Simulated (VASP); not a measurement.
# PtS2 in VASP: single point with PBE+D4

Aim: the single point of PtS2 with PBE+D4.

Program: VASP 6.6.1. These are calculated values, not measurements. Logs are shortened: lines on timing, memory, paths and dates and some standing lists are left out, and cuts for length are marked.

## 1. The cell of the first run

The cell holds a sheet with vacuum, 3 atoms: a = 3.539 Å, b = 3.539 Å, c = 28.720 Å, α = 90.00°, β = 90.00°, γ = 120.00°.

## 2. Single point, PBE+D4

Contents of INCAR:

```
SYSTEM = PtS2
PREC = Accurate
ENCUT = 400
EDIFF = 1E-6
ISMEAR = 0
SIGMA = 0.03
LREAL = .FALSE.
LASPH = .TRUE.
NELM = 120
ALGO = Normal
ISIF = 2
LWAVE = .FALSE.
LCHARG = .FALSE.
LDIPOL = .TRUE.
IDIPOL = 3
DIPOL = 0.5 0.5 0.287
GGA = PE
IVDW = 13
NBANDS = 18
GGA_COMPAT = .FALSE.
NELMDL = -8
```

Contents of KPOINTS:

```
Automatic mesh
0
G
  12 12 1
  0 0 0
```

Contents of POSCAR:

```
PtS2
1.0
    3.5391603785      0.0000000000      0.0000000000
   -1.7695801893      3.0650027959      0.0000000000
    0.0000000000      0.0000000000     28.7200000024
S Pt
2 1
Direct
    0.3333333333      0.6666666667      0.2433358515
    0.6666666667      0.3333333333      0.3297839256
    0.0000000000      0.0000000000      0.2865598886
```

Potentials or basis: VASP PAW PBE potentials, release 64 (S, Pt).

Launch:

```
$ cat potpaw_PBE.64/S/POTCAR potpaw_PBE.64/Pt/POTCAR > POTCAR
$ mpirun -np 1 vasp_std > vasp.out
```

OUTCAR:

```text
SYSTEM = PtS2
   PREC = Accurate
   ENCUT = 400
   EDIFF = 1E-6
   ISMEAR = 0
   LREAL = .FALSE.
   LASPH = .TRUE.
   NELM = 120
   ISIF = 2
   GGA = PE
   IVDW = 13
   NELMDL = -8

 ion  position               nearest neighbor table
   1  0.333  0.667  0.243-   3 2.39   3 2.39   3 2.39
   2  0.667  0.333  0.330-   3 2.39   3 2.39   3 2.39
   3  0.000  0.000  0.287-   2 2.39   2 2.39   2 2.39   1 2.39   1 2.39   1 2.39

  LATTYP: Found a hexagonal cell.
 ALAT       =     3.5391603785
 C/A-ratio  =     8.1149190573

  Lattice vectors:

 A1 = (   3.5391603785,   0.0000000000,   0.0000000000)
 A2 = (  -1.7695801893,   3.0650027959,   0.0000000000)
 A3 = (   0.0000000000,   0.0000000000,  28.7200000024)

Analysis of symmetry for initial positions (statically):
=====================================================================
 Subroutine PRICEL returns:
 Original cell was already a primitive cell.

 Routine SETGRP: Setting up the symmetry group for a
 hexagonal supercell.

 Subroutine GETGRP returns: Found 12 space group operations
 (whereof  6 operations were pure point group operations)
 out of a pool of 24 trial point group operations.

The static configuration has the point symmetry C_3v.
 The point group associated with its full space group is D_3d.

Analysis of symmetry for dynamics (positions and initial velocities):
=====================================================================
 Subroutine PRICEL returns:
 Original cell was already a primitive cell.

 Routine SETGRP: Setting up the symmetry group for a
 hexagonal supercell.

 Subroutine GETGRP returns: Found 12 space group operations
 (whereof  6 operations were pure point group operations)
 out of a pool of 24 trial point group operations.

The dynamic configuration has the point symmetry C_3v.
 The point group associated with its full space group is D_3d.

 Subroutine INISYM returns: Found 12 space group operations
 (whereof  6 operations are pure point group operations),
 and found     1 'primitive' translations

----------------------------------------------------------------------------------------

                                     Primitive cell

  volume of cell :     311.5412

[... 87 lines left out ...]
   NSW    =      0    number of steps for IOM
   IBRION =     -1    ionic relax: 0-MD 1-quasi-New 2-CG
   NFREE  =      0    steps in history (QN), initial steepest desc. (CG)
   ISIF   =      2    stress and relaxation
   ISYM   =      2    0-nonsym 1-usesym 2-fastsym
   POTIM  = 0.5000    time-step for ionic-motion
   TEBEG  =    0.0;   TEEND  =   0.0 temperature during run
   PSTRESS=    0.0 pullay stress
   NELECT =      22.0000    total number of electrons
   NUPDOWN=      -1.0000    fix difference up-down
   EMIN   =  10.00;   EMAX   =-10.00  energy-range for DOS
   EFERMI =   0.00;   METHOD = LEGACY
   ISMEAR =     0;   SIGMA  =   0.03  broadening in eV -4-tet -1-fermi 0-gaus
   EFERMI_NEDOS =   21; number of points for ismear=-14 and -15
   IALGO  =     38    algorithm
   IMIX   =      4    mixing-type and parameters
     AMIX     =   0.40;   BMIX     =  1.00
     AMIX_MAG =   1.60;   BMIX_MAG =  1.00
  volume/ion in A,a.u.               =     103.85       700.79
  Fermi-wavevector in a.u.,A,eV,Ry     =   0.676670  1.278722  6.229875  0.457883
  Thomas-Fermi vector in A             =   1.754052
   LORBIT       =      0    0 simple, 1 ext, 2 COOP (PROOUT), +10 PAW based schemes
   GGA     = PE    functional components
   LHFCALC =     F    Hartree Fock is set to
   AEXX    =    0.0000 exact exchange contribution
   IVDW    =    13    specifies the selected vdW correction
   LEPSILON=     F    determine dielectric tensor
   LRPA    =     F    only Hartree local field effects (RPA)
 non-spin polarized calculation
 Gauss-broadening in eV      SIGMA  =   0.03
  energy-cutoff  :      400.00
  volume of cell :      311.54
 maximum number of plane-waves:      5708
 NGX is ok and might be reduce to    24

 dipolmoment           0.000000      0.000000     -0.000000 electrons x Angstroem

 number of electron      21.9999994 magnetization

 dipolmoment           0.000000      0.000000      0.000000 electrons x Angstroem

 Free energy of the ion-electron system (eV)
  ---------------------------------------------------
  ext. energy  EPLUGINS =         0.00000000
  ---------------------------------------------------
  free energy    TOTEN  =       -15.45140049 eV

  energy without entropy =      -15.45140049  energy(sigma->0) =      -15.45140049

 E-fermi :  -3.9921     XC(G=0):  -2.3316

 val. band max:       -4.1952442212   @ k =   0.0833   0.0833   0.0000
 cond. band min:      -2.3658580354   @ k =   0.2500  -0.0000   0.0000
 fundamental gap:      1.8293861858
 Fermi energy:        -3.9921333519

 k-point     1 :       0.0000    0.0000    0.0000
  band No.  band energies     occupation
      1     -18.2311      2.00000
      2     -16.0232      2.00000
      3      -9.7323      2.00000
      4      -9.7323      2.00000
      5      -9.4611      2.00000
      6      -7.0660      2.00000
[... 376 lines left out ...]
      5      -9.3612      2.00000
      6      -7.6495      2.00000
[... 10 lines left out ...]
     17       5.2774      0.00000
     18       5.3874      0.00000

------------------------ aborting loop because EDIFF is reached ----------------------------------------

 vacuum level on the upper side and lower side of the slab       (xc-potential included)        -0.008        -0.008

  DFT-D4 for vdW energy calculation

  Edisp (eV):   -0.92663

  FORCE on cell =-STRESS in cart. coord.  units (eV):
  Direction    XX          YY          ZZ          XY          YZ          ZX
  --------------------------------------------------------------------------------------
  -------------------------------------------------------------------------------------
  Total      -0.18035    -0.18035    -0.12503     0.00000     0.00000     0.00000
  in kB      -0.92748    -0.92748    -0.64301     0.00000     0.00000     0.00000
  external pressure =       -0.83 kB  Pullay stress =        0.00 kB

 VOLUME and BASIS-vectors are now :
 -----------------------------------------------------------------------------
  energy-cutoff  :      400.00
  volume of cell :      311.54
      direct lattice vectors                 reciprocal lattice vectors
     3.539160379  0.000000000  0.000000000     0.282552892  0.163131988  0.000000000
    -1.769580189  3.065002796  0.000000000     0.000000000  0.326263976  0.000000000
     0.000000000  0.000000000 28.720000002     0.000000000  0.000000000  0.034818942

 POSITION                                       TOTAL-FORCE (eV/Angst)
 -----------------------------------------------------------------------------------
     -0.00000      2.04334      6.98861        -0.000000      0.000000      0.047334
      1.76958      1.02167      9.47139         0.000000      0.000000     -0.047334
      0.00000      0.00000      8.23000        -0.000000      0.000000     -0.000000
 -----------------------------------------------------------------------------------
    total drift:                               -0.000000     -0.000000      0.000026

  FREE ENERGIE OF THE ION-ELECTRON SYSTEM (eV)
  ---------------------------------------------------
  free  energy   TOTEN  =       -16.3780312298 eV

  energy  without entropy=      -16.3780312298  energy(sigma->0) =      -16.37803123

 vacuum level on the upper side and lower side of the slab         2.141         2.141
```

OSZICAR:

```text
N       E                     dE             d eps       ncg     rms          rms(c)
DAV:   1     0.163531096060E+03    0.16353E+03   -0.62518E+03   684   0.708E+02
DAV:   2     0.110639338799E+01   -0.16242E+03   -0.15255E+03  1164   0.152E+02
DAV:   3    -0.165190320208E+02   -0.17625E+02   -0.17524E+02   882   0.639E+01
[... 16 lines left out ...]
DAV:  20    -0.154514091337E+02    0.11034E-04   -0.29989E-05   974   0.282E-02    0.113E-01
DAV:  21    -0.154513976767E+02    0.11457E-04   -0.52033E-05   898   0.330E-02    0.151E-02
DAV:  22    -0.154513988856E+02   -0.12089E-05   -0.21743E-06   922   0.784E-03    0.246E-03
DAV:  23    -0.154513999032E+02   -0.10176E-05   -0.33977E-07   612   0.316E-03    0.473E-03
DAV:  24    -0.154514004936E+02   -0.59033E-06   -0.86708E-08   684   0.174E-03
   1 F= -.16378031E+02 E0= -.16378031E+02  d E =-.173836E-22
```

stdout:

```text
POSCAR found type information on POSCAR S Pt
 POSCAR found :  2 types and       3 ions
 scaLAPACK will be used
 LDA part: xc-table for (Slater+PW92), standard interpolation
 POSCAR, INCAR and KPOINTS ok, starting setup
 FFT: planning ... GRIDC
 FFT: planning ... GRID_SOFT
 FFT: planning ... GRID
 WAVECAR not read
 entering main loop
```

Wall time 1.9 min (1 thread of Intel Xeon (Emerald Rapids), shared host); peak memory 0.34 GiB.

Results:

- Free energy: -16.3780 eV
- Largest force: 0.047 eV/Å
- Band gap on the k mesh: 1.83 eV (least direct gap 1.98 eV)
- Dispersion energy per atom: -0.309 eV

Forces in eV/Å, atoms in the order of the input:
```
S    0.000  0.000  0.047
S    0.000  0.000 -0.047
Pt   0.000  0.000  0.000
```

Levels at points of the mesh, in eV from the valence-band top:
```csv
k point,band 9,band 10,band 11,band 12,band 13,band 14
"(0.00, 0.00, 0.00)",-0.70,-0.22,-0.22,3.26,3.26,5.44
"(0.50, 0.00, 0.00)",-1.95,-1.67,-1.43,2.91,3.04,5.56
```

Caveat: spin-orbit coupling is left out, which moves the levels of the heavy elements.
